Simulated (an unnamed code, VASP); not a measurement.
**One calculation of SiO2, two programs**

POSCAR

```
SiO2
1.0
    8.6877554200      0.0000000000      0.0000000000
    0.0000000000     10.4382124300      0.0000000000
    0.0000000000      0.0000000000      4.8414218700
Si O
12 24
Direct
    0.2867315200      0.9158734900      0.0605652200
    0.7867315200      0.5841265100      0.9394347800
    0.7867315200      0.4158734900      0.4394347800
    0.0000000000      0.7831054600      0.2500000000
    0.2132684800      0.5841265100      0.5605652200
    0.2132684800      0.4158734900      0.0605652200
    0.7132684800      0.0841265100      0.9394347800
    0.5000000000      0.7168945400      0.7500000000
    0.0000000000      0.2168945400      0.7500000000
    0.2867315200      0.0841265100      0.5605652200
    0.7132684800      0.9158734900      0.4394347800
    0.5000000000      0.2831054600      0.2500000000
    0.8912290600      0.8700965900      0.4476244800
    0.8912290600      0.1299034100      0.9476244800
    0.3946117000      0.8011065400      0.9556199700
    0.6087709400      0.6299034100      0.9476244800
    0.1792297700      0.4575233200      0.3767807200
    0.3912290600      0.3700965900      0.0523755200
    0.1087709400      0.1299034100      0.5523755200
    0.3946117000      0.1988934600      0.4556199700
    0.6053883000      0.1988934600      0.0443800300
    0.6053883000      0.8011065400      0.5443800300
    0.3912290600      0.6299034100      0.5523755200
    0.8946117000      0.6988934600      0.0443800300
    0.3207702300      0.0424766800      0.8767807200
    0.8946117000      0.3011065400      0.5443800300
    0.1053883000      0.3011065400      0.9556199700
    0.1792297700      0.5424766800      0.8767807200
    0.8207702300      0.5424766800      0.6232192800
    0.6087709400      0.3700965900      0.4476244800
    0.1053883000      0.6988934600      0.4556199700
    0.6792297700      0.0424766800      0.6232192800
    0.6792297700      0.9575233200      0.1232192800
    0.3207702300      0.9575233200      0.3767807200
    0.8207702300      0.4575233200      0.1232192800
    0.1087709400      0.8700965900      0.0523755200
```

The input INCAR.step1:

```
SYSTEM = SiO2
PREC = Accurate
ENCUT = 520
ISMEAR = -1
SIGMA = 0.02
LREAL = Auto
LASPH = .True.
NELM = 80
NBANDS = 120
GGA = PE
ALGO = Normal
EDIFF = 1E-4
LWAVE = .True.
LCHARG = .False.
LUSENCCL = .False.
```

Contents of INCAR.step2:

```
SYSTEM = SiO2
PREC = Accurate
ENCUT = 520
EDIFF = 1E-8
ISMEAR = -1
SIGMA = 0.02
LREAL = Auto
LASPH = .True.
NELM = 80
ALGO = Normal
ISIF = 2
LWAVE = .False.
LCHARG = .False.
METAGGA = R2SCAN
LMIXTAU = .True.
LEFG = .True.
NBANDS = 120
ISTART = 1
LUSENCCL = .False.
```

Contents of KPOINTS:

```
Automatic mesh
0
Gamma
  3 3 5
  0 0 0
```

Input for the unnamed code:

```yaml
crystal:
  lattice:
    - [8.68775542, 0.0, 0.0]
    - [0.0, 10.43821243, 0.0]
    - [0.0, 0.0, 4.84142187]
  atoms:
    - { symbol: Si, position: [0.28673152, 0.91587349, 0.06056522] }
    - { symbol: Si, position: [0.78673152, 0.58412651, 0.93943478] }
    - { symbol: Si, position: [0.78673152, 0.41587349, 0.43943478] }
    - { symbol: Si, position: [0.0, 0.78310546, 0.25] }
    - { symbol: Si, position: [0.21326848, 0.58412651, 0.56056522] }
    - { symbol: Si, position: [0.21326848, 0.41587349, 0.06056522] }
    - { symbol: Si, position: [0.71326848, 0.08412651, 0.93943478] }
    - { symbol: Si, position: [0.5, 0.71689454, 0.75] }
    - { symbol: Si, position: [0.0, 0.21689454, 0.75] }
    - { symbol: Si, position: [0.28673152, 0.08412651, 0.56056522] }
    - { symbol: Si, position: [0.71326848, 0.91587349, 0.43943478] }
    - { symbol: Si, position: [0.5, 0.28310546, 0.25] }
    - { symbol: O, position: [0.89122906, 0.87009659, 0.44762448] }
    - { symbol: O, position: [0.89122906, 0.12990341, 0.94762448] }
    - { symbol: O, position: [0.3946117, 0.80110654, 0.95561997] }
    - { symbol: O, position: [0.60877094, 0.62990341, 0.94762448] }
    - { symbol: O, position: [0.17922977, 0.45752332, 0.37678072] }
    - { symbol: O, position: [0.39122906, 0.37009659, 0.05237552] }
    - { symbol: O, position: [0.10877094, 0.12990341, 0.55237552] }
    - { symbol: O, position: [0.3946117, 0.19889346, 0.45561997] }
    - { symbol: O, position: [0.6053883, 0.19889346, 0.04438003] }
    - { symbol: O, position: [0.6053883, 0.80110654, 0.54438003] }
    - { symbol: O, position: [0.39122906, 0.62990341, 0.55237552] }
    - { symbol: O, position: [0.8946117, 0.69889346, 0.04438003] }
    - { symbol: O, position: [0.32077023, 0.04247668, 0.87678072] }
    - { symbol: O, position: [0.8946117, 0.30110654, 0.54438003] }
    - { symbol: O, position: [0.1053883, 0.30110654, 0.95561997] }
    - { symbol: O, position: [0.17922977, 0.54247668, 0.87678072] }
    - { symbol: O, position: [0.82077023, 0.54247668, 0.62321928] }
    - { symbol: O, position: [0.60877094, 0.37009659, 0.44762448] }
    - { symbol: O, position: [0.1053883, 0.69889346, 0.45561997] }
    - { symbol: O, position: [0.67922977, 0.04247668, 0.62321928] }
    - { symbol: O, position: [0.67922977, 0.95752332, 0.12321928] }
    - { symbol: O, position: [0.32077023, 0.95752332, 0.37678072] }
    - { symbol: O, position: [0.82077023, 0.45752332, 0.12321928] }
    - { symbol: O, position: [0.10877094, 0.87009659, 0.05237552] }
kpoints:
  mp_grid: { grid: [3, 3, 5] }
scf:
  occupations: { method: fermi_dirac, width: 0.02 }
hamiltonian:
  xc: r2scan
  pseudopotentials: { kind: paw }
output:
  forces: true
  stress: true
  populations: true
  efg: { quadrupole_moments_barn: { O: -0.02558 }, contact_densities: true }
```

Alike in both runs: task electric field gradients; functional r2SCAN; k mesh 3 × 3 × 5; occupations fermi-dirac, width 0.02 eV; no spin polarisation.

|  | VASP | unnamed code |
| --- | --- | --- |
| version | VASP 6.6.1 | unnamed code |
| potentials or method | VASP PAW PBE potentials, release 64 (Si, O) | plane-wave PAW, scalar-relativistic |
| plane-wave cutoff (eV) | 520 | 500 |
| valence electrons in the cell | 192 | 192 |

The unnamed code gave:

| Item | Value |
| --- | --- |
| gap on the k mesh at the Fermi level (eV) | 6.42 |
| pressure (GPa) | 0.1 |
| rms of the force components (eV/Å) | 0.010 |
| size of Vzz on the site where it differs most (V/Å²) | 100.2 |

Q: What did VASP give for the same quantities?

A: gap on the k mesh at the Fermi level (eV): 6.42; pressure (GPa): 0.3; rms of the force components (eV/Å): 0.009; size of Vzz on the site where it differs most (V/Å²): 94.6.

VASP's potentials were made for PBE, not for r2SCAN. Atom by atom the forces differ by 0.010 eV/Å (rms over components).

Run times:

|  | unnamed code | VASP |
| --- | --- | --- |
| wall time | 151 s | not given |
| run on | 1 thread | 1 MPI rank |
| processor | Arm Neoverse V2 | Intel Xeon Platinum 8481C (Sapphire Rapids) |
| GPUs | none | 1 NVIDIA H100 GPU |
| launch command | `dft run input.yaml --threads 1 --pin off --max-ram 2560MiB --backend cpu --events-out ev --progress --plain --runs-dir out` | `mpirun -np 1 vasp_std > vasp.out` |

Each run was timed once on a shared host, so it is rough. A run may also have computed things that aren't shown. The unnamed code was a development build.
